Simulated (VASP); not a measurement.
A run of VASP 6.6.1 is set up as follows.

Contents of INCAR:

```
SYSTEM = Al
PREC = Accurate
ENCUT = 520
EDIFF = 1E-7
ISMEAR = -1
SIGMA = 0.08
LREAL = .False.
LASPH = .True.
NELM = 60
ALGO = Normal
ISIF = 2
LWAVE = .False.
LCHARG = .False.
GGA = PE
NBANDS = 18
```

File KPOINTS:

```
Automatic mesh
0
Gamma
  14 14 1
  0 0 0
```

File POSCAR:

```
Al
1.0
    2.8574853682      0.0000000000      0.0000000000
    0.0000000000      2.8574853682      0.0000000000
    0.0000000000      0.0000000000     26.1027000000
Al
6
Direct
    0.2500000000      0.2500000000      0.3046289729
    0.7500000000      0.7500000000      0.3834679539
    0.2500000000      0.2500000000      0.4612594304
    0.7500000000      0.7500000000      0.5387405689
    0.2500000000      0.2500000000      0.6165320451
    0.7500000000      0.7500000000      0.6953710288
```

Potentials or basis: VASP PAW PBE potentials, release 64 (Al).

Launch:

```sh
$ cat potpaw_PBE.64/Al/POTCAR > POTCAR
$ mpirun -np 1 vasp_std > vasp.out
```

Q: What does it give for the band gap on the k mesh?

A: Zero (bands 9 and 10 overlap by 4.32 eV).

Caveat: there is no dipole correction, which matters where the two faces differ.

Cost: the PBE single point behind this (6 atoms in its input) took 2.4 min on one MPI rank of AMD EPYC 9R45 (Zen 5). The host was shared with other jobs, which can slow a run.
